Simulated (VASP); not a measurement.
Write the native input for VASP 6.6.1 that does the following.

- Task: single point
- Functional: LDA
- Potentials or basis: VASP PAW LDA potentials, release 64 (Mn_pv, Se)
- Cutoff: 500 eV
- k mesh: 6 × 6 × 6
- Occupations: gaussian, width 0.05 eV
- Spin: collinear spin, ferromagnetic start
- Starting moments: [0.75, 0.0, 0.0] μB
- Fixed moment: 0.75 μB
- Hubbard terms: Mn d U = 3.0 eV
- Dipole correction: no
- Further INCAR settings: ALGO = Normal; EDIFF = 1e-06; NBANDS = 24

The structure of MnSe2 lies in POSCAR:

```
MnSe2
1.0
    1.8439358300      1.0645968500      5.5749124800
   -1.8439358300      1.0645968500      5.5749124800
    0.0000000000     -2.1291937000      5.5749124800
Mn Se
1 2
Direct
    0.0000000000      0.0000000000      0.0000000000
    0.2520000000      0.2520000000      0.2520000000
    0.7480000000      0.7480000000      0.7480000000
```

The input as run:

INCAR

```
SYSTEM = MnSe2
  PREC = Accurate
  ENCUT = 500
  EDIFF = 1E-6
  ISMEAR = 0
  SIGMA = 0.05
  LREAL = .False.
  LASPH = .True.
  NELM = 200
  ALGO = Normal
  ISIF = 2
  LWAVE = .False.
  LCHARG = .True.
  ISPIN = 2
  MAGMOM = 0.75 0 0
  LORBIT = 11
  NUPDOWN = 0.75
  LMAXMIX = 4
  LDAU = .True.
  LDAUTYPE = 2
  LDAUL = 2 -1
  LDAUU = 3 0
  LDAUJ = 0 0
  LDAUPRINT = 1
  LELF = .True.
  LVHAR = .True.
  NBANDS = 24
  GGA_COMPAT = .False.
```

KPOINTS

```
regular mesh
0
Gamma
  6 6 6
  0 0 0
```

Potentials or basis: VASP PAW LDA potentials, release 64 (Mn_pv, Se).

Launch:

```console
$ cat potpaw_LDA.64/Mn_pv/POTCAR potpaw_LDA.64/Se/POTCAR > POTCAR
$ mpirun -np 1 vasp_std > vasp.out
```

Results of the run:

| Property | Result |
| --- | --- |
| Pressure | -9.8 GPa |
| Largest force | 0.797 eV/Å |
| Net moment | 0.75 μB per cell |
| Site moments | Mn +1.04; Se -0.11 μB |
| Valence electrons inside the program's atomic spheres | Mn 11.54; Se 3.78 |

Caveat: the stress differs along the axes, from -12 to -6 GPa; the total moment is fixed, so each spin has its own Fermi level and the state may be an excited one; a cell with one magnetic atom can't hold antiferromagnetic order, which such compounds often take.

It took 7 min on 1 thread of Intel(R) Xeon(R) Processor (Emerald Rapids), on a shared host, peak memory 0.31 GiB.
